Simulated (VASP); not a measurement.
**SiC: single point with LDA**

**What was measured.**

“Insight into the structural, elastic and electronic properties of a new orthorhombic 6O-SiC polytype”, 2020, pmc:7200658 quotes, for a bulk crystal of SiC: band gap 2.4 eV (indirect).

SiC:

```xyz
2
Lattice="0.0000 2.1645 2.1645 2.1645 0.0000 2.1645 2.1645 2.1645 0.0000" Properties=species:S:1:pos:R:3 pbc="T T T"
Si    0.0000    0.0000    0.0000
C     1.0822    1.0822    1.0822
```

| Item | Value |
| --- | --- |
| Program | VASP 6.6.1 |
| Task | single point |
| Functional | LDA |
| Potentials or basis | VASP PAW LDA potentials, release 64 (Si, C) |
| Cutoff | 600 eV |
| k mesh | 12 × 12 × 12 |
| Occupations | gaussian, width 0.02 eV |
| Spin | no spin polarisation |

| Item | Value |
| --- | --- |
| Pressure | 0.3 GPa |
| Band gap on the k mesh | 1.29 eV (least direct gap 4.52 eV) |

Levels at points of the mesh, in eV from the valence-band top:
| k point | band 1 | band 2 | band 3 | band 4 | band 5 | band 6 | band 7 | band 8 | band 9 |
| --- | --- | --- | --- | --- | --- | --- | --- | --- | --- |
| (0.00, 0.00, 0.00) | -15.47 | 0.00 | 0.00 | 0.00 | 6.53 | 7.33 | 7.33 | 7.33 | 14.58 |
| (0.50, 0.00, 0.00) | -11.78 | -8.67 | -1.06 | -1.06 | 5.57 | 7.21 | 7.21 | 10.03 | 16.18 |
| (0.50, 0.50, 0.00) | -10.28 | -7.88 | -3.23 | -3.23 | 1.29 | 4.26 | 14.06 | 14.06 | 14.82 |

Run time: 7.9 s on 1 thread of Intel Xeon 8481C (shared host), peak memory 0.13 GiB.

Measured gap of SiC: 2.4 eV (indirect; quoted in “Insight into the structural, elastic and electronic properties of a new orthorhombic 6O-SiC polytype”, 2020, pmc:7200658). This calculation gives 1.29 eV (-1.11 eV). The value is that of LDA on a finite k mesh, which can miss the band edges, without temperature or zero-point motion. Semilocal functionals fall short of measured gaps as a rule.
